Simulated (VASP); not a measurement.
# LiBe16 (a cell with a defect) in VASP: notebook, part 2 of 2

VASP 6.6.1. The steps go on from the part before.

**5. Single point, PBE**

Contents of INCAR:

```
  ALGO = Normal
  EDIFF = 1E-6
  ENCUT = 520
  GGA = PE
  ISIF = 2
  ISMEAR = 0
  LASPH = True
  LCHARG = False
  LREAL = Auto
  LWAVE = False
  NBANDS = 32
  NELM = 60
  PREC = Accurate
  SIGMA = 0.1
```

Contents of KPOINTS:

```
k-points
0
Gamma
  4 4 3
```

Contents of POSCAR:

```
LiBe16
1.0
   -2.2900000000     -3.9663960000      0.0000000000
    3.4350000000     -1.9831980000      0.0000000000
    0.0000000000      0.0000000000      7.1768600000
Be Li
16 1
Direct
    0.7536326457      0.5027347187      0.0238073475
    0.5073513313      0.3306909894      0.2564218892
    0.7546052936      0.3703284199      0.5237833816
    0.5277751103      0.4637912672      0.7726982274
    0.4970770878     -0.0034563229     -0.0009793977
    0.2513257486      0.8433205136      0.2523174480
    0.5402896460     -0.0898683292      0.4740468673
    0.2193531721      0.8069201642      0.7864254005
    0.2494261374      0.4957140771      0.0168913703
    0.0028939153      0.3371668315      0.2672252211
    0.2682118942      0.5398772163      0.4857585351
   -0.0238786617      0.3994433376      0.7857753948
   -0.0074506170      0.0093642175      0.0114920731
    0.7488662400      0.8309512924      0.2381012030
   -0.0359756235     -0.1228512890      0.4886079706
    0.7413136922      0.9654877307      0.7401142004
    0.2573123356      0.1569724159      0.6235632296
```

The run is started by

```sh
$ cat potpaw_PBE.64/Be/POTCAR potpaw_PBE.64/Li_sv/POTCAR > POTCAR
$ mpirun -np 1 vasp_std > vasp.out
```

Wall time 1.7 min (1 thread of Intel Xeon 6975P-C (Granite Rapids), shared host); peak memory 0.26 GiB.

The run converged. Its results:

```
Free energy            : -56.2852 eV
Largest force          : 0.289 eV/Å
Band gap on the k mesh : zero (an odd number of electrons rules out a gap without spin polarisation)
```

Forces on the atoms (eV/Å):
```
Be  -0.054  0.024 -0.006
Be   0.022  0.076  0.152
Be   0.203 -0.033  0.063
Be  -0.094  0.041  0.212
Be  -0.010 -0.087 -0.033
Be  -0.053  0.049 -0.148
Be   0.238  0.003 -0.012
Be  -0.166  0.166 -0.021
Be   0.105 -0.043  0.108
Be   0.040  0.063  0.041
Be   0.064 -0.037  0.268
Be  -0.108  0.088  0.170
Be   0.012 -0.021 -0.017
Be   0.016 -0.059 -0.248
Be   0.072 -0.180 -0.214
Be  -0.195  0.061 -0.094
Li  -0.091 -0.111 -0.220
```

Levels at points of the mesh, in eV from the Fermi level:
| k point | band 13 | band 14 | band 15 | band 16 | band 17 | band 18 | band 19 | band 20 | band 21 | band 22 |
| --- | --- | --- | --- | --- | --- | --- | --- | --- | --- | --- |
| (0.00, 0.00, 0.00) | -3.75 | -2.71 | -2.43 | -1.16 | -0.54 | -0.01 | 0.29 | 0.72 | 0.92 | 1.91 |
| (0.50, 0.00, 0.00) | -2.51 | -2.15 | -1.71 | -1.35 | -0.97 | -0.32 | 0.00 | 0.14 | 0.25 | 0.60 |
| (0.00, 0.50, 0.00) | -3.67 | -3.55 | -3.44 | -2.63 | -1.84 | 0.11 | 0.71 | 1.02 | 1.39 | 1.45 |
| (0.50, 0.50, 0.00) | -4.90 | -1.16 | -1.10 | -1.00 | 0.41 | 0.64 | 0.69 | 0.84 | 1.38 | 3.62 |

Caveat: the k points lie up to 0.40 Å⁻¹ apart, too coarse for converged energies and pressures of a metal.

**6. Single point, PBE**

Contents of INCAR:

```
SYSTEM = LiBe16
PREC     = Accurate       ! precision mode
ENCUT    = 520            ! plane-wave cutoff, eV
EDIFF    = 1E-6           ! SCF threshold, eV
ISMEAR   = 0              ! smearing method
SIGMA    = 0.1            ! smearing width, eV
LREAL    = Auto         
LASPH    = .True.         ! aspherical terms in the spheres
NELM     = 80             ! most SCF steps
ALGO     = Normal         ! electronic algorithm
ISIF     = 2              ! what is computed and relaxed
LWAVE    = .False.        ! write WAVECAR
LCHARG   = .False.        ! write CHGCAR
GGA      = PE             ! functional
NBANDS   = 32             ! bands
```

Contents of KPOINTS:

```
regular mesh
0
Gamma
  4 4 3
  0 0 0
```

Contents of POSCAR:

```
LiBe16
1.0
   -2.2900000000     -3.9663960000      0.0000000000
    3.4350000000     -1.9831980000      0.0000000000
    0.0000000000      0.0000000000      7.1768600000
Be Li
16 1
Direct
    0.7545760213      0.4975240433      0.0250356005
    0.5039023851      0.3254836861      0.2560197635
    0.7506874046      0.3809415303      0.5218602564
    0.5381294897      0.5099608534      0.7697872050
    0.4939770423     -0.0178013313     -0.0030718169
    0.2507484439      0.8337187588      0.2511630434
    0.5331147659     -0.0996739988      0.4795424461
    0.1972262543      0.7907907198      0.7833374205
    0.2490830433      0.4867572545      0.0142084421
    0.0005253857      0.3287700533      0.2645048113
    0.2528059405      0.5236630578      0.4870160488
   -0.0314737549      0.3863176423      0.7864635788
   -0.0080708825      0.0079958309      0.0118190964
    0.7500917312      0.8272291308      0.2419416012
   -0.0193740960     -0.0814470684      0.4901806640
    0.7454324812      0.9701838084      0.7417544720
    0.2918303107      0.1633328709      0.6562254245
```

Potentials or basis: VASP PAW PBE potentials, release 64 (Be, Li_sv).

The run is started by

```sh
$ cat potpaw_PBE.64/Be/POTCAR potpaw_PBE.64/Li_sv/POTCAR > POTCAR
$ mpirun -np 1 vasp_std > vasp.out
```

It took 1.7 min on 1 thread of Intel Xeon 6975P-C (Granite Rapids), shared host; peak memory 0.26 GiB.

The run converged. Its results:

| Property | Result |
| --- | --- |
| Free energy | -56.4620 eV |
| Largest force | 0.493 eV/Å |
| Band gap on the k mesh | zero (an odd number of electrons rules out a gap without spin polarisation) |

Forces on the atoms (eV/Å):
```
Be  -0.060  0.051  0.041
Be  -0.001  0.099  0.118
Be   0.230 -0.042  0.051
Be   0.117 -0.246  0.170
Be  -0.069 -0.022 -0.087
Be  -0.105  0.091 -0.183
Be   0.072  0.036  0.003
Be  -0.129  0.417 -0.122
Be   0.042 -0.015  0.052
Be   0.028  0.084 -0.063
Be   0.030  0.191  0.135
Be  -0.150  0.174  0.120
Be  -0.007  0.019 -0.028
Be   0.004 -0.044 -0.094
Be   0.270 -0.352 -0.187
Be  -0.124 -0.017 -0.134
Li  -0.147 -0.422  0.208
```

Levels at points of the mesh, in eV from the Fermi level:
```csv
k point,band 14,band 15,band 16,band 17,band 18,band 19,band 20,band 21
"(0.00, 0.00, 0.00)",-2.94,-2.57,-1.23,-0.57,0.05,0.28,0.70,0.98
"(0.50, 0.00, 0.00)",-2.22,-1.91,-1.31,-0.93,-0.39,-0.08,0.14,0.33
"(0.00, 0.50, 0.00)",-3.55,-3.45,-2.68,-1.92,0.04,0.59,1.00,1.25
"(0.50, 0.50, 0.00)",-1.19,-1.15,-1.03,0.38,0.45,0.68,0.74,1.38
```

Caveat: the k points lie up to 0.40 Å⁻¹ apart, too coarse for converged energies and pressures of a metal.

**7. The runs side by side**

```tsv
cell	gap on the mesh (eV)	largest force (eV/Å)
as given, atomic positions A	none	0.50
as given, atomic positions B	none	0.76
as given, atomic positions C	none	0.50
as given, atomic positions D	none	0.29
as given, atomic positions E	none	0.49
```

Alike in all rows: task single point; level PBE; potentials or basis VASP PAW PBE potentials, release 64 (Be, Li_sv); no spin polarisation; k mesh 4 × 4 × 3; cutoff (eV) 520; smearing gaussian 0.1 eV.

Caveats: all runs use coarse meshes.

Total energies depend on the potentials used, so only differences within one code and one set of settings carry meaning.
